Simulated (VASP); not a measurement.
# CdTe (F-43m) in VASP: single point with PBE

Aim: the single point of CdTe with PBE.

All numbers are computed with VASP 6.6.1; they aren't measurements. Logs are shortened: lines on timing, memory, paths and dates and some standing lists are left out, and cuts for length are marked.

## (1) The cell of the first run

It takes space group F-43m (No. 216, cubic). The conventional cell has a = 6.410 Å, b = 6.410 Å, c = 6.410 Å, α = 90.00°, β = 90.00°, γ = 90.00°. Within 3.7 Å of Cd (site symmetry -43m) lie 4 Te at 2.78 Å. Te (site symmetry -43m) has 4 Cd at 2.78 Å within 3.7 Å.

## (2) Single point, PBE

The input, INCAR:

```
  PREC = Accurate
  ENCUT = 500
  EDIFF = 1E-6
  ISMEAR = 0
  SIGMA = 0.02
  LREAL = F
  LASPH = T
  NELM = 120
  ALGO = Normal
  ISIF = 2
  LWAVE = F
  LCHARG = F
  GGA = PE
  NBANDS = 16
  GGA_COMPAT = F
```

The input, KPOINTS:

```
Automatic mesh
0
Gamma
  8 8 8
```

The input, POSCAR:

```
CdTe
1.0
    0.0000000000      3.2050000000      3.2050000000
    3.2050000000      0.0000000000      3.2050000000
    3.2050000000      3.2050000000      0.0000000000
Cd Te
1 1
Direct
    0.0000000000      0.0000000000      0.0000000000
    0.2500000000      0.2500000000      0.2500000000
```

Potentials or basis: VASP PAW PBE potentials, release 64 (Cd, Te).

Run with:

```sh
$ cat potpaw_PBE.64/Cd/POTCAR potpaw_PBE.64/Te/POTCAR > POTCAR
$ mpirun -np 1 vasp_std > vasp.out
```

OUTCAR:

```text
PREC = Accurate
   ENCUT = 500
   EDIFF = 1E-6
   ISMEAR = 0
   LREAL = F
   LASPH = T
   NELM = 120
   ISIF = 2
   GGA = PE

 ion  position               nearest neighbor table
   1  0.000  0.000  0.000-   2 2.78   2 2.78   2 2.78   2 2.78
   2  0.250  0.250  0.250-   1 2.78   1 2.78   1 2.78   1 2.78

  LATTYP: Found a face centered cubic cell.
 ALAT       =     6.4100000000

  Lattice vectors:

 A1 = (   0.0000000000,   3.2050000000,   3.2050000000)
 A2 = (   3.2050000000,   0.0000000000,   3.2050000000)
 A3 = (   3.2050000000,   3.2050000000,   0.0000000000)

Analysis of symmetry for initial positions (statically):
=====================================================================
 Subroutine PRICEL returns:
 Original cell was already a primitive cell.

 Routine SETGRP: Setting up the symmetry group for a
 face centered cubic supercell.

 Subroutine GETGRP returns: Found 24 space group operations
 (whereof 24 operations were pure point group operations)
 out of a pool of 48 trial point group operations.

The static configuration has the point symmetry T_d .

Analysis of symmetry for dynamics (positions and initial velocities):
=====================================================================
 Subroutine PRICEL returns:
 Original cell was already a primitive cell.

 Routine SETGRP: Setting up the symmetry group for a
 face centered cubic supercell.

 Subroutine GETGRP returns: Found 24 space group operations
 (whereof 24 operations were pure point group operations)
 out of a pool of 48 trial point group operations.

The dynamic configuration has the point symmetry T_d .

 Subroutine INISYM returns: Found 24 space group operations
 (whereof 24 operations are pure point group operations),
 and found     1 'primitive' translations

----------------------------------------------------------------------------------------

                                     Primitive cell

  volume of cell :      65.8437

  direct lattice vectors                    reciprocal lattice vectors
     0.000000000  3.205000000  3.205000000    -0.156006240  0.156006240  0.156006240
     3.205000000  0.000000000  3.205000000     0.156006240 -0.156006240  0.156006240
     3.205000000  3.205000000  0.000000000     0.156006240  0.156006240 -0.156006240

  length of vectors
     4.532554467  4.532554467  4.532554467     0.270210734  0.270210734  0.270210734

  position of ions in fractional coordinates (direct lattice)
     0.000000000  0.000000000  0.000000000
     0.250000000  0.250000000  0.250000000

  ion indices of the primitive-cell ions
   primitive index   ion index
                 1           1
                 2           2

----------------------------------------------------------------------------------------

 KPOINTS: Automatic mesh

Automatic generation of k-mesh.
 Grid dimensions read from file:
 generate k-points for:    8    8    8

 Generating k-lattice:

  Cartesian coordinates                     Fractional coordinates (reciprocal lattice)
    -0.019500780  0.019500780  0.019500780     0.125000000  0.000000000  0.000000000
     0.019500780 -0.019500780  0.019500780     0.000000000  0.125000000  0.000000000
     0.019500780  0.019500780 -0.019500780     0.000000000  0.000000000  0.125000000

  Length of vectors
     0.033776342  0.033776342  0.033776342

  Shift w.r.t. Gamma in fractional coordinates (k-lattice)
     0.000000000  0.000000000  0.000000000

 Subroutine IBZKPT returns following result:
 ===========================================

 Found     29 irreducible k-points:

 Following reciprocal coordinates:
            Coordinates               Weight
  0.000000  0.000000  0.000000      1.000000
  0.125000  0.000000  0.000000      8.000000
  0.250000  0.000000  0.000000      8.000000
  0.375000  0.000000  0.000000      8.000000
  0.500000  0.000000  0.000000      4.000000
  0.125000  0.125000  0.000000      6.000000
[... 16 lines left out ...]
  0.500000  0.250000  0.125000     48.000000
 -0.375000  0.250000  0.125000     24.000000
 [... further k-points ...]
   k-points           NKPTS =     29   k-points in BZ     NKDIM =     29   number of bands    NBANDS=     16
   number of dos      NEDOS =    301   number of ions     NIONS =      2
   total plane-waves  NPLWV =  46656
   dimension x,y,z NGX =    36 NGY =   36 NGZ =   36
   dimension x,y,z NGXF=    72 NGYF=   72 NGZF=   72
   ions per type =               1   1
   NGX,Y,Z   is equivalent  to a cutoff of  13.20, 13.20, 13.20 a.u.
   NGXF,Y,Z  is equivalent  to a cutoff of  26.41, 26.41, 26.41 a.u.
 SYSTEM =  unknown system
   PREC   = accura    normal or accurate (medium, high low for compatibility)
   ISTART =      0    job   : 0-new  1-cont  2-samecut
   ICHARG =      2    charge: 1-file 2-atom 10-const
   ISPIN  =      1    spin polarized calculation?
   LNONCOLLINEAR =      F non collinear calculations
   LSORBIT =      F    spin-orbit coupling
   LASPH  =      T    aspherical Exc in radial PAW
   ENCUT  =  500.0 eV  36.75 Ry    6.06 a.u.   8.26  8.26  8.26*2*pi/ulx,y,z
   NELM   =    120;   NELMIN=  2; NELMDL= -5     # of ELM steps
   EDIFF  = 0.1E-05   stopping-criterion for ELM
   LREAL  =      F    real-space projection
   EDIFFG = 0.1E-04   stopping-criterion for IOM
   NSW    =      0    number of steps for IOM
   IBRION =     -1    ionic relax: 0-MD 1-quasi-New 2-CG
   NFREE  =      0    steps in history (QN), initial steepest desc. (CG)
   ISIF   =      2    stress and relaxation
   ISYM   =      2    0-nonsym 1-usesym 2-fastsym
   POTIM  = 0.5000    time-step for ionic-motion
   TEBEG  =    0.0;   TEEND  =   0.0 temperature during run
   PSTRESS=    0.0 pullay stress
   NELECT =      18.0000    total number of electrons
   NUPDOWN=      -1.0000    fix difference up-down
   EMIN   =  10.00;   EMAX   =-10.00  energy-range for DOS
   EFERMI =   0.00;   METHOD = LEGACY
   ISMEAR =     0;   SIGMA  =   0.02  broadening in eV -4-tet -1-fermi 0-gaus
   EFERMI_NEDOS =   21; number of points for ismear=-14 and -15
   IALGO  =     38    algorithm
   IMIX   =      4    mixing-type and parameters
     AMIX     =   0.40;   BMIX     =  1.00
     AMIX_MAG =   1.60;   BMIX_MAG =  1.00
  volume/ion in A,a.u.               =      32.92       222.17
  Fermi-wavevector in a.u.,A,eV,Ry     =   1.062497  2.007828 15.359610  1.128899
  Thomas-Fermi vector in A             =   2.197950
   LORBIT       =      0    0 simple, 1 ext, 2 COOP (PROOUT), +10 PAW based schemes
   GGA     = PE    functional components
   LHFCALC =     F    Hartree Fock is set to
   AEXX    =    0.0000 exact exchange contribution
   IVDW    =     0    specifies the selected vdW correction
   LEPSILON=     F    determine dielectric tensor
   LRPA    =     F    only Hartree local field effects (RPA)
 non-spin polarized calculation
 Gauss-broadening in eV      SIGMA  =   0.02
  energy-cutoff  :      500.00
  volume of cell :       65.84
 maximum number of plane-waves:      1700
 NGX is ok and might be reduce to    36

 number of electron      17.9999995 magnetization

 Free energy of the ion-electron system (eV)
  ---------------------------------------------------
  ext. energy  EPLUGINS =         0.00000000
  ---------------------------------------------------
  free energy    TOTEN  =        -4.72669922 eV

  energy without entropy =       -4.72669922  energy(sigma->0) =       -4.72669922

 E-fermi :   2.7589     XC(G=0):  -8.7323

 val. band max:        2.6547453700   @ k =   0.0000   0.0000   0.0000
 cond. band min:       3.5277667959   @ k =   0.0000   0.0000   0.0000
 fundamental gap:      0.8730214260
 Fermi energy:         2.7588500547

 k-point     1 :       0.0000    0.0000    0.0000
  band No.  band energies     occupation
      1      -8.7138      2.00000
      2      -5.7524      2.00000
      3      -5.7524      2.00000
      4      -5.7524      2.00000
      5      -5.4665      2.00000
      6      -5.4665      2.00000
[... 8 lines left out ...]
     15      12.0696      0.00000
     16      12.0696      0.00000

 k-point     2 :       0.1250    0.0000    0.0000
  band No.  band energies     occupation
      1      -8.6510      2.00000
      2      -5.7402      2.00000
      3      -5.7402      2.00000
      4      -5.7053      2.00000
      5      -5.4675      2.00000
      6      -5.4675      2.00000
[... 8 lines left out ...]
     15      11.3240      0.00000
     16      11.3240      0.00000

 k-point     3 :       0.2500    0.0000    0.0000
  band No.  band energies     occupation
      1      -8.4984      2.00000
      2      -5.7131      2.00000
      3      -5.7131      2.00000
      4      -5.5438      2.00000
      5      -5.4671      2.00000
      6      -5.4671      2.00000
[... 8 lines left out ...]
     15      11.1205      0.00000
     16      11.1205      0.00000

 k-point     4 :       0.3750    0.0000    0.0000
  band No.  band energies     occupation
      1      -8.3472      2.00000
      2      -5.6906      2.00000
      3      -5.6906      2.00000
      4      -5.4611      2.00000
      5      -5.4611      2.00000
      6      -5.2672      2.00000
[... 8 lines left out ...]
     15      11.9538      0.00000
     16      11.9538      0.00000

 k-point     5 :       0.5000    0.0000    0.0000
  band No.  band energies     occupation
      1      -8.2860      2.00000
      2      -5.6830      2.00000
      3      -5.6830      2.00000
      4      -5.4567      2.00000
      5      -5.4567      2.00000
      6      -5.0866      2.00000
[... 8 lines left out ...]
     15      13.0442      0.00000
     16      13.0442      0.00000

 k-point     6 :       0.1250    0.1250    0.0000
  band No.  band energies     occupation
      1      -8.6301      2.00000
      2      -5.7285      2.00000
      3      -5.7285      2.00000
      4      -5.7056      2.00000
      5      -5.4736      2.00000
      6      -5.4616      2.00000
[... 8 lines left out ...]
     15      11.3009      0.00000
     16      12.2049      0.00000

 k-point     7 :       0.2500    0.1250    0.0000
  band No.  band energies     occupation
      1      -8.5078      2.00000
      2      -5.7086      2.00000
      3      -5.7000      2.00000
      4      -5.5936      2.00000
      5      -5.4701      2.00000
      6      -5.4575      2.00000
[... 8 lines left out ...]
     15      11.9850      0.00000
     16      12.0693      0.00000

 k-point     8 :       0.3750    0.1250    0.0000
  band No.  band energies     occupation
      1      -8.3570      2.00000
      2      -5.6872      2.00000
      3      -5.6749      2.00000
      4      -5.4938      2.00000
      5      -5.4536      2.00000
      6      -5.3160      2.00000
[... 8 lines left out ...]
     15      11.9028      0.00000
     16      12.5232      0.00000

 k-point     9 :       0.5000    0.1250    0.0000
  band No.  band energies     occupation
      1      -8.2674      2.00000
      2      -5.6748      2.00000
      3      -5.6660      2.00000
      4      -5.4733      2.00000
      5      -5.4550      2.00000
      6      -5.0727      2.00000
[... 8 lines left out ...]
     15      12.6065      0.00000
     16      13.0922      0.00000
[... 172 lines left out ...]
 k-point    19 :       0.5000    0.3750    0.0000
  band No.  band energies     occupation
      1      -8.1755      2.00000
      2      -5.6086      2.00000
      3      -5.5864      2.00000
      4      -5.5523      2.00000
      5      -5.4391      2.00000
      6      -4.9692      2.00000
[... 8 lines left out ...]
     15      13.5031      0.00000
     16      14.3212      0.00000

 k-point    20 :      -0.3750    0.3750    0.0000
  band No.  band energies     occupation
      1      -8.1684      2.00000
      2      -5.6291      2.00000
      3      -5.5993      2.00000
      4      -5.5186      2.00000
      5      -5.4519      2.00000
      6      -4.8841      2.00000
[... 8 lines left out ...]
     15      12.3553      0.00000
     16      15.2044      0.00000

 k-point    21 :       0.5000    0.5000    0.0000
  band No.  band energies     occupation
      1      -8.1561      2.00000
      2      -5.5867      2.00000
      3      -5.5715      2.00000
      4      -5.5715      2.00000
      5      -5.4331      2.00000
      6      -4.9355      2.00000
[... 8 lines left out ...]
     15      13.5206      0.00000
     16      14.3278      0.00000

 k-point    22 :       0.3750    0.2500    0.1250
  band No.  band energies     occupation
      1      -8.3869      2.00000
      2      -5.6825      2.00000
      3      -5.6694      2.00000
      4      -5.5238      2.00000
      5      -5.4566      2.00000
      6      -5.3816      2.00000
[... 8 lines left out ...]
     15      12.5326      0.00000
     16      13.1943      0.00000

 k-point    23 :       0.5000    0.2500    0.1250
  band No.  band energies     occupation
      1      -8.2690      2.00000
      2      -5.6609      2.00000
      3      -5.6499      2.00000
      4      -5.4983      2.00000
      5      -5.4561      2.00000
      6      -5.1379      2.00000
[... 8 lines left out ...]
     15      12.7256      0.00000
     16      13.4370      0.00000

 k-point    24 :      -0.3750    0.2500    0.1250
  band No.  band energies     occupation
      1      -8.2216      2.00000
      2      -5.6556      2.00000
      3      -5.6417      2.00000
      4      -5.4844      2.00000
      5      -5.4609      2.00000
      6      -4.9827      2.00000
[... 8 lines left out ...]
     15      12.8245      0.00000
     16      13.3794      0.00000

 [... further k-points ...]

------------------------ aborting loop because EDIFF is reached ----------------------------------------

  FORCE on cell =-STRESS in cart. coord.  units (eV):
  Direction    XX          YY          ZZ          XY          YZ          ZX
  --------------------------------------------------------------------------------------
  -------------------------------------------------------------------------------------
  Total        1.8022957      1.8022957      1.8022957     -0.0000000      0.0000000     -0.0000000
  in kB       43.8553461     43.8553461     43.8553461     -0.0000000      0.0000000     -0.0000000
  external PRESSURE =      43.8553461 kB  Pullay stress =       0.0000000 kB

 VOLUME and BASIS-vectors are now :
 -----------------------------------------------------------------------------
  energy-cutoff  :      500.00
  volume of cell :       65.84
      direct lattice vectors                 reciprocal lattice vectors
     0.000000000  3.205000000  3.205000000    -0.156006240  0.156006240  0.156006240
     3.205000000  0.000000000  3.205000000     0.156006240 -0.156006240  0.156006240
     3.205000000  3.205000000  0.000000000     0.156006240  0.156006240 -0.156006240

 POSITION                                       TOTAL-FORCE (eV/Angst)
 -----------------------------------------------------------------------------------
      0.00000      0.00000      0.00000        -0.000000     -0.000000     -0.000000
      1.60250      1.60250      1.60250         0.000000      0.000000      0.000000
 -----------------------------------------------------------------------------------
    total drift:                                0.000000      0.000000      0.000000

  FREE ENERGIE OF THE ION-ELECTRON SYSTEM (eV)
  ---------------------------------------------------
  free  energy   TOTEN  =        -4.7266992189 eV

  energy  without entropy=       -4.7266992189  energy(sigma->0) =       -4.72669922
```

It took 50 s on 1 thread of Intel Xeon 8481C, shared host; peak memory 0.21 GiB.

Results:

| Property | Result |
| --- | --- |
| Free energy | -4.7267 eV |
| Pressure | 4.4 GPa |
| Band gap on the k mesh | 0.87 eV |

Levels at points of the mesh, in eV from the valence-band top:
```csv
k point,band 5,band 6,band 7,band 8,band 9,band 10,band 11,band 12,band 13,band 14
"(0.00, 0.00, 0.00)",-8.12,-8.12,0.00,0.00,0.00,0.87,4.58,4.58,4.58,7.51
"(0.50, 0.00, 0.00)",-8.11,-7.74,-4.62,-0.83,-0.83,1.85,5.17,5.17,7.10,8.78
"(0.50, 0.50, 0.00)",-8.09,-7.59,-4.47,-1.98,-1.98,2.53,2.66,9.03,9.30,9.30
```

Caveat: the cell stands under pressure; spin-orbit coupling is left out, which moves the levels of the heavy elements.
